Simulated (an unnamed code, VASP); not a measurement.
TiAl3 in VASP and in the unnamed code

POSCAR

```
TiAl3
1.0
   -1.8982801649      1.8982801649      4.2519386083
    1.8982801649     -1.8982801649      4.2519386083
    1.8982801649      1.8982801649     -4.2519386083
Ti Al
1 3
Direct
    0.0000000000      0.0000000000      0.0000000000
    0.2500000000      0.7500000000      0.5000000000
    0.7500000000      0.2500000000      0.5000000000
    0.5000000000      0.5000000000      0.0000000000
```

Contents of INCAR.step1:

```
SYSTEM = TiAl3
ALGO = Normal ; EDIFF = 1E-4
ENCUT = 520 ; GGA = PE
ISMEAR = -1 ; LASPH = .TRUE.
LCHARG = .FALSE. ; LREAL = .FALSE.
LWAVE = .TRUE. ; NBANDS = 18
NELM = 100 ; PREC = Accurate
SIGMA = 0.05
```

Contents of INCAR.step2:

```
SYSTEM = TiAl3
ALGO = Normal ; EDIFF = 1E-6
ENCUT = 520 ; ISIF = 2
ISMEAR = -1 ; ISTART = 1
LASPH = .TRUE. ; LCHARG = .FALSE.
LMIXTAU = .TRUE. ; LREAL = .FALSE.
LWAVE = .FALSE. ; METAGGA = R2SCAN
NBANDS = 18 ; NELM = 100
PREC = Accurate ; SIGMA = 0.05
```

KPOINTS

```
k-points
0
G
  10 10 10
  0 0 0
```

The input input.yaml:

```yaml
crystal:
  lattice:
    - [-1.8982801649, 1.8982801649, 4.2519386083]
    - [1.8982801649, -1.8982801649, 4.2519386083]
    - [1.8982801649, 1.8982801649, -4.2519386083]
  atoms:
    - { symbol: Ti, position: [0.0, 0.0, 0.0] }
    - { symbol: Al, position: [0.25, 0.75, 0.5] }
    - { symbol: Al, position: [0.75, 0.25, 0.5] }
    - { symbol: Al, position: [0.5, 0.5, 0.0] }
hamiltonian:
  xc: r2scan
  pseudopotentials: { kind: paw }
kpoints:
  mp_grid: { grid: [10, 10, 10] }
scf:
  occupations: { method: fermi_dirac, width: 0.05 }
output:
  forces: true
  stress: true
  eigenvalues: true
```

Alike in both runs: task single point; functional r2SCAN; k mesh 10 × 10 × 10; occupations fermi-dirac, width 0.05 eV; no spin polarisation.

```csv
,VASP,unnamed code
version,VASP 6.6.1,unnamed code
potentials or method,"VASP PAW PBE potentials, release 64 (Ti_sv, Al)",unnamed-code PAW
plane-wave cutoff (eV),520,500
valence electrons in the cell,21,21
```

|  | VASP | unnamed code | unnamed code less VASP |
| --- | --- | --- | --- |
| gap on the k mesh at the Fermi level (eV) | none | none | - |
| pressure (GPa) | 2.4 | 2.5 | +0.10 |
| traceless stress, the component that is largest in VASP (GPa) | -0.27 | -0.29 | -0.015 |

VASP's potentials were made for PBE, not for r2SCAN. A gap of «none» marks a metal or a gap that the smearing closes.

Run times:

- unnamed code: 2.5 s of wall time on 2 threads of an AMD EPYC 9R45 (Zen 5), started by `dft run input.yaml --threads 2 --pin off --max-ram 5632MiB --backend cpu --events-out ev --progress --plain --runs-dir out`.

Each time is that of a single run on a host shared with other jobs, which can slow it. A time includes anything else that the run computed. The unnamed code was a development build.
